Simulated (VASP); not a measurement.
# InSb in VASP: further runs

InSb is run at these levels: HSE06; tasks: single point.

Everything below comes from runs of VASP 6.6.1. Logs are shortened: lines on timing, memory, paths and dates and some standing lists are left out, and cuts for length are marked.

## Step 1: The cell of the first run

Symmetry: F-43m, No. 216, cubic system. The conventional cell has a = 6.559 Å, b = 6.559 Å, c = 6.559 Å, α = 90.00°, β = 90.00°, γ = 90.00°. Within 3.7 Å of In (site symmetry -43m) lie 4 Sb at 2.84 Å. Within 3.7 Å of Sb (site symmetry -43m) lie 4 In at 2.84 Å.

## Step 2: Single point, HSE06

Input file POSCAR:

```
InSb
1.0
    0.0000000000      3.2795130081      3.2795130081
    3.2795130081      0.0000000000      3.2795130081
    3.2795130081      3.2795130081      0.0000000000
In Sb
1 1
Direct
    0.0000000000      0.0000000000      0.0000000000
    0.2500000000      0.2500000000      0.2500000000
```

Input file INCAR.step1:

```
ALGO = Normal
EDIFF = 1E-5
ENCUT = 520
GGA = PE
ISIF = 2
ISMEAR = -1
LASPH = True
LREAL = False
LWAVE = True
NBANDS = 16
NELM = 80
PREC = Accurate
SIGMA = 0.02
```

Input file INCAR.step2:

```
ALGO = Normal
EDIFF = 1E-6
ENCUT = 520
GGA = PE
HFSCREEN = 0.2079
ISIF = 2
ISMEAR = -1
ISTART = 1
LASPH = True
LCHARG = True
LELF = True
LHFCALC = True
LREAL = False
LVHAR = True
LWAVE = False
NBANDS = 16
NELM = 80
PREC = Accurate
PRECFOCK = Normal
SIGMA = 0.02
```

Input file KPOINTS:

```
k-points
0
Gamma
  4 4 4
```

Potentials or basis: VASP PAW PBE potentials, release 64 (In_d, Sb).

The run is started by

```console
cat potpaw_PBE.64/In_d/POTCAR potpaw_PBE.64/Sb/POTCAR > POTCAR
cp INCAR.step1 INCAR
mpirun -np 1 vasp_std > vasp.out
cp INCAR.step2 INCAR
mpirun -np 1 vasp_std > vasp.out
```

OUTCAR:

```text
EDIFF = 1E-6
   ENCUT = 520
   GGA = PE
   HFSCREEN = 0.2079
   ISIF = 2
   ISMEAR = -1
   ISTART = 1
   LASPH = True
   LHFCALC = True
   LREAL = False
   NELM = 80
   PREC = Accurate
   PRECFOCK = Normal

 ion  position               nearest neighbor table
   1  0.000  0.000  0.000-   2 2.84   2 2.84   2 2.84   2 2.84
   2  0.250  0.250  0.250-   1 2.84   1 2.84   1 2.84   1 2.84

  LATTYP: Found a face centered cubic cell.
 ALAT       =     6.5590260162

  Lattice vectors:

 A1 = (   0.0000000000,   3.2795130081,   3.2795130081)
 A2 = (   3.2795130081,   0.0000000000,   3.2795130081)
 A3 = (   3.2795130081,   3.2795130081,   0.0000000000)

Analysis of symmetry for initial positions (statically):
=====================================================================
 Subroutine PRICEL returns:
 Original cell was already a primitive cell.

 Routine SETGRP: Setting up the symmetry group for a
 face centered cubic supercell.

 Subroutine GETGRP returns: Found 24 space group operations
 (whereof 24 operations were pure point group operations)
 out of a pool of 48 trial point group operations.

The static configuration has the point symmetry T_d .

Analysis of symmetry for dynamics (positions and initial velocities):
=====================================================================
 Subroutine PRICEL returns:
 Original cell was already a primitive cell.

 Routine SETGRP: Setting up the symmetry group for a
 face centered cubic supercell.

 Subroutine GETGRP returns: Found 24 space group operations
 (whereof 24 operations were pure point group operations)
 out of a pool of 48 trial point group operations.

The dynamic configuration has the point symmetry T_d .

 Subroutine INISYM returns: Found 24 space group operations
 (whereof 24 operations are pure point group operations),
 and found     1 'primitive' translations

----------------------------------------------------------------------------------------

                                     Primitive cell

  volume of cell :      70.5437

  direct lattice vectors                    reciprocal lattice vectors
     0.000000000  3.279513008  3.279513008    -0.152461661  0.152461661  0.152461661
     3.279513008  0.000000000  3.279513008     0.152461661 -0.152461661  0.152461661
     3.279513008  3.279513008  0.000000000     0.152461661  0.152461661 -0.152461661

  length of vectors
     4.637931774  4.637931774  4.637931774     0.264071343  0.264071343  0.264071343

  position of ions in fractional coordinates (direct lattice)
     0.000000000  0.000000000  0.000000000
     0.250000000  0.250000000  0.250000000

  ion indices of the primitive-cell ions
   primitive index   ion index
                 1           1
                 2           2

----------------------------------------------------------------------------------------

 KPOINTS: k-points

Automatic generation of k-mesh.
 Grid dimensions read from file:
 generate k-points for:    4    4    4

 Generating k-lattice:

  Cartesian coordinates                     Fractional coordinates (reciprocal lattice)
    -0.038115415  0.038115415  0.038115415     0.250000000  0.000000000  0.000000000
     0.038115415 -0.038115415  0.038115415     0.000000000  0.250000000  0.000000000
     0.038115415  0.038115415 -0.038115415     0.000000000  0.000000000  0.250000000

  Length of vectors
     0.066017836  0.066017836  0.066017836

  Shift w.r.t. Gamma in fractional coordinates (k-lattice)
     0.000000000  0.000000000  0.000000000

 Subroutine IBZKPT returns following result:
 ===========================================

 Found      8 irreducible k-points:

 Following reciprocal coordinates:
            Coordinates               Weight
  0.000000  0.000000  0.000000      1.000000
  0.250000  0.000000  0.000000      8.000000
  0.500000  0.000000  0.000000      4.000000
  0.250000  0.250000  0.000000      6.000000
  0.500000  0.250000  0.000000     24.000000
 -0.250000  0.250000  0.000000     12.000000
  0.500000  0.500000  0.000000      3.000000
 -0.250000  0.500000  0.250000      6.000000
   k-points           NKPTS =      8   k-points in BZ     NKDIM =     64   number of bands    NBANDS=     16
   number of dos      NEDOS =    301   number of ions     NIONS =      2
   total plane-waves  NPLWV =  46656
   dimension x,y,z NGX =    36 NGY =   36 NGZ =   36
   dimension x,y,z NGXF=    72 NGYF=   72 NGZF=   72
   ions per type =               1   1
   NGX,Y,Z   is equivalent  to a cutoff of  12.90, 12.90, 12.90 a.u.
   NGXF,Y,Z  is equivalent  to a cutoff of  25.81, 25.81, 25.81 a.u.
 SYSTEM =  unknown system
   PREC   = accura    normal or accurate (medium, high low for compatibility)
   ISTART =      1    job   : 0-new  1-cont  2-samecut
   ICHARG =      0    charge: 1-file 2-atom 10-const
   ISPIN  =      1    spin polarized calculation?
   LNONCOLLINEAR =      F non collinear calculations
   LSORBIT =      F    spin-orbit coupling
   LASPH  =      T    aspherical Exc in radial PAW
   ENCUT  =  520.0 eV  38.22 Ry    6.18 a.u.   8.62  8.62  8.62*2*pi/ulx,y,z
   NELM   =     80;   NELMIN=  2; NELMDL=  0     # of ELM steps
   EDIFF  = 0.1E-05   stopping-criterion for ELM
   LREAL  =      F    real-space projection
   EDIFFG = 0.1E-04   stopping-criterion for IOM
   NSW    =      0    number of steps for IOM
   IBRION =     -1    ionic relax: 0-MD 1-quasi-New 2-CG
   NFREE  =      0    steps in history (QN), initial steepest desc. (CG)
   ISIF   =      2    stress and relaxation
   ISYM   =      3    0-nonsym 1-usesym 2-fastsym
   POTIM  = 0.5000    time-step for ionic-motion
   TEBEG  =    0.0;   TEEND  =   0.0 temperature during run
   PSTRESS=    0.0 pullay stress
   NELECT =      18.0000    total number of electrons
   NUPDOWN=      -1.0000    fix difference up-down
   EMIN   =  10.00;   EMAX   =-10.00  energy-range for DOS
   EFERMI =   0.00;   METHOD = LEGACY
   ISMEAR =    -1;   SIGMA  =   0.02  broadening in eV -4-tet -1-fermi 0-gaus
   EFERMI_NEDOS =   21; number of points for ismear=-14 and -15
   IALGO  =     38    algorithm
   IMIX   =      1    mixing-type and parameters
     AMIX     =   0.40;   BMIX     =  1.00
     AMIX_MAG =   1.60;   BMIX_MAG =  1.00
  volume/ion in A,a.u.               =      35.27       238.03
  Fermi-wavevector in a.u.,A,eV,Ry     =   1.038356  1.962208 14.669575  1.078183
  Thomas-Fermi vector in A             =   2.172837
   LORBIT       =      0    0 simple, 1 ext, 2 COOP (PROOUT), +10 PAW based schemes
   GGA     = PE    functional components
   LHFCALC =     T    Hartree Fock is set to
   PRECFOCK=normal    Normal, Fast or Accurate (Low or Medium for compatibility)
   ENCUT4O =  -1.0   cutoff for four orbital integrals eV
   NKREDX  =     1    reduce k-point grid by
   NKREDY  =     1    reduce k-point grid by
   NKREDZ  =     1    reduce k-point grid by
   AEXX    =    0.2500 exact exchange contribution
   HFSCREEN=    0.2079 screening length (either q_TF or 0.3 A-1)
   HFSCREENC=   0.2079 screening length for correlation (either q_TF or 0.3 A-1)
   ENCUTFOCK=  -1.0 apply spherical cutoff to Coloumb kernel
   IVDW    =     0    specifies the selected vdW correction
   LEPSILON=     F    determine dielectric tensor
   LRPA    =     F    only Hartree local field effects (RPA)
 non-spin polarized calculation
  energy-cutoff  :      520.00
  volume of cell :       70.54
 maximum number of plane-waves:      1924
 NGX is ok and might be reduce to    36
  NGX = 28; NGY = 28; NGZ = 28

 number of electron      18.0000000 magnetization

 Free energy of the ion-electron system (eV)
  ---------------------------------------------------
  ext. energy  EPLUGINS =         0.00000000
  ---------------------------------------------------
  free energy    TOTEN  =        -8.33895417 eV

  energy without entropy =       -8.33894757  energy(sigma->0) =       -8.33895087

 E-fermi :   4.5119     XC(G=0):  -7.1236

 val. band max:        4.3412014283   @ k =   0.0000   0.0000   0.0000
 cond. band min:       4.6607197101   @ k =   0.0000   0.0000   0.0000
 fundamental gap:      0.3195182818
 Fermi energy:         4.5119497061

 k-point     1 :       0.0000    0.0000    0.0000
  band No.  band energies     occupation
      1     -11.9917      2.00000
      2     -11.9917      2.00000
      3     -11.9917      2.00000
      4     -11.9113      2.00000
      5     -11.9113      2.00000
      6      -7.1234      2.00000
[... 8 lines left out ...]
     15      13.3717      0.00000
     16      13.3717      0.00000

 k-point     2 :       0.2500    0.0000    0.0000
  band No.  band energies     occupation
      1     -12.0088      2.00000
      2     -11.9824      2.00000
      3     -11.9824      2.00000
      4     -11.9114      2.00000
      5     -11.9114      2.00000
      6      -6.5597      2.00000
[... 8 lines left out ...]
     15      12.3935      0.00000
     16      12.3935      0.00000

 k-point     3 :       0.5000    0.0000    0.0000
  band No.  band energies     occupation
      1     -12.0256      2.00000
      2     -11.9747      2.00000
      3     -11.9747      2.00000
      4     -11.9099      2.00000
      5     -11.9099      2.00000
      6      -5.6997      2.00000
[... 8 lines left out ...]
     15      14.4056      0.00000
     16      14.4056      0.00000

 k-point     4 :       0.2500    0.2500    0.0000
  band No.  band energies     occupation
      1     -12.0244      2.00000
      2     -11.9724      2.00000
      3     -11.9724      2.00000
      4     -11.9185      2.00000
      5     -11.9074      2.00000
      6      -6.3602      2.00000
[... 8 lines left out ...]
     15      14.0059      0.00000
     16      14.0343      0.00000

 k-point     5 :       0.5000    0.2500    0.0000
  band No.  band energies     occupation
      1     -12.0382      2.00000
      2     -11.9655      2.00000
      3     -11.9631      2.00000
      4     -11.9186      2.00000
      5     -11.9074      2.00000
      6      -5.4420      2.00000
[... 8 lines left out ...]
     15      14.6141      0.00000
     16      14.9384      0.00000

 k-point     6 :      -0.2500    0.2500    0.0000
  band No.  band energies     occupation
      1     -12.0273      2.00000
      2     -11.9718      2.00000
      3     -11.9708      2.00000
      4     -11.9129      2.00000
      5     -11.9115      2.00000
      6      -5.7827      2.00000
[... 8 lines left out ...]
     15      13.4010      0.00000
     16      15.0737      0.00000

 k-point     7 :       0.5000    0.5000    0.0000
  band No.  band energies     occupation
      1     -12.0543      2.00000
      2     -11.9526      2.00000
      3     -11.9526      2.00000
      4     -11.9273      2.00000
      5     -11.9035      2.00000
      6      -5.0590      2.00000
[... 8 lines left out ...]
     15      15.4133      0.00000
     16      15.7381      0.00000

 k-point     8 :      -0.2500    0.5000    0.2500
  band No.  band energies     occupation
      1     -12.0431      2.00000
      2     -11.9654      2.00000
      3     -11.9548      2.00000
      4     -11.9190      2.00000
      5     -11.9092      2.00000
      6      -5.0253      2.00000
[... 8 lines left out ...]
     15      14.9632      0.00000
     16      15.6843      0.00000

------------------------ aborting loop because EDIFF is reached ----------------------------------------

  FORCE on cell =-STRESS in cart. coord.  units (eV):
  Direction    XX          YY          ZZ          XY          YZ          ZX
  --------------------------------------------------------------------------------------
  -------------------------------------------------------------------------------------
  Total       -0.2666987     -0.2666987     -0.2666987      0.0000000      0.0000000      0.0000000
  in kB       -6.0572206     -6.0572206     -6.0572206      0.0000000      0.0000000      0.0000000
  external PRESSURE =      -6.0572206 kB  Pullay stress =       0.0000000 kB

 VOLUME and BASIS-vectors are now :
 -----------------------------------------------------------------------------
  energy-cutoff  :      520.00
  volume of cell :       70.54
      direct lattice vectors                 reciprocal lattice vectors
     0.000000000  3.279513008  3.279513008    -0.152461661  0.152461661  0.152461661
     3.279513008  0.000000000  3.279513008     0.152461661 -0.152461661  0.152461661
     3.279513008  3.279513008  0.000000000     0.152461661  0.152461661 -0.152461661

 POSITION                                       TOTAL-FORCE (eV/Angst)
 -----------------------------------------------------------------------------------
      0.00000      0.00000      0.00000        -0.000000      0.000000     -0.000000
      1.63976      1.63976      1.63976         0.000000     -0.000000      0.000000
 -----------------------------------------------------------------------------------
    total drift:                               -0.000040      0.000005      0.000004

  FREE ENERGIE OF THE ION-ELECTRON SYSTEM (eV)
  ---------------------------------------------------
  free  energy   TOTEN  =        -8.3389541719 eV

  energy  without entropy=       -8.3389475676  energy(sigma->0) =       -8.33895087
```

It took 12 min on 1 thread of AMD EPYC 7R43 (Zen 3), shared host; peak memory 0.29 GiB.

Results:

* Free energy: -8.3390 eV
* Pressure: -0.6 GPa
* Band gap on the k mesh: 0.32 eV

Caveat: the PAW data sets were made with another functional, which shifts forces and pressure a little; spin-orbit coupling is left out, which moves the levels of the heavy elements.

## Step 3: Single point, HSE06 (strain along [111] -4.0%)

Input file POSCAR:

```
InSb
1.0
   -0.0874536802      3.1920593279      3.1920593279
    3.1920593279     -0.0874536802      3.1920593279
    3.1920593279      3.1920593279     -0.0874536802
In Sb
1 1
Direct
   -0.0025659732     -0.0025659732     -0.0025659732
    0.2525659732      0.2525659732      0.2525659732
```

Input file INCAR.step1:

```
SYSTEM = InSb
ALGO = Normal
EDIFF = 1E-5
ENCUT = 520
GGA = PE
ISIF = 2
ISMEAR = -1
LASPH = .TRUE.
LCHARG = .FALSE.
LREAL = .FALSE.
LWAVE = .TRUE.
NBANDS = 16
NELM = 80
PREC = Accurate
SIGMA = 0.02
```

Input file INCAR.step2:

```
SYSTEM = InSb
ALGO = Normal
EDIFF = 1E-6
ENCUT = 520
GGA = PE
HFSCREEN = 0.2079
ISIF = 2
ISMEAR = -1
ISTART = 1
LASPH = .TRUE.
LCHARG = .FALSE.
LHFCALC = .TRUE.
LREAL = .FALSE.
LWAVE = .FALSE.
NBANDS = 16
NELM = 80
PREC = Accurate
PRECFOCK = Normal
SIGMA = 0.02
```

Input file KPOINTS:

```
k-points
0
G
  4 4 4
  0 0 0
```

Potentials or basis: VASP PAW PBE potentials, release 64 (In_d, Sb).

The run is started by

```console
cat potpaw_PBE.64/In_d/POTCAR potpaw_PBE.64/Sb/POTCAR > POTCAR
cp INCAR.step1 INCAR
mpirun -np 1 vasp_std > vasp.out
cp INCAR.step2 INCAR
mpirun -np 1 vasp_std > vasp.out
```

Run time: 23 min. Hardware: 1 thread of AMD EPYC 7R43 (Zen 3), shared host; peak memory 0.29 GiB.

It converged, with:

```
Free energy            : -8.3176 eV
Pressure               : 1.4 GPa
Largest force          : 0.031 eV/Å
Band gap on the k mesh : 0.41 eV
```

Forces in eV/Å, atoms in the order of the input:
```
In   0.018  0.018  0.018
Sb  -0.018 -0.018 -0.018
```

Stress tensor (GPa, compression positive):
```
1.39 0.75 0.75
0.75 1.39 0.75
0.75 0.75 1.39
```

Levels at points of the mesh, in eV from the valence-band top:
```tsv
k point	band 7	band 8	band 9	band 10	band 11	band 12
(0.00, 0.00, 0.00)	-0.26	-0.26	0.00	0.41	3.38	3.38
(0.50, 0.00, 0.00)	-6.28	-1.28	-1.10	1.15	4.39	4.46
(0.50, 0.50, 0.00)	-6.56	-2.76	-2.48	1.55	1.95	8.92
(0.50, 0.50, 0.50)	-6.16	-1.42	-1.42	0.66	4.19	4.19
```

Caveat: the cell differs from its parent crystal (strain along [111] -4.0%); the PAW data sets were made with another functional, which shifts forces and pressure a little; spin-orbit coupling is left out, which moves the levels of the heavy elements.
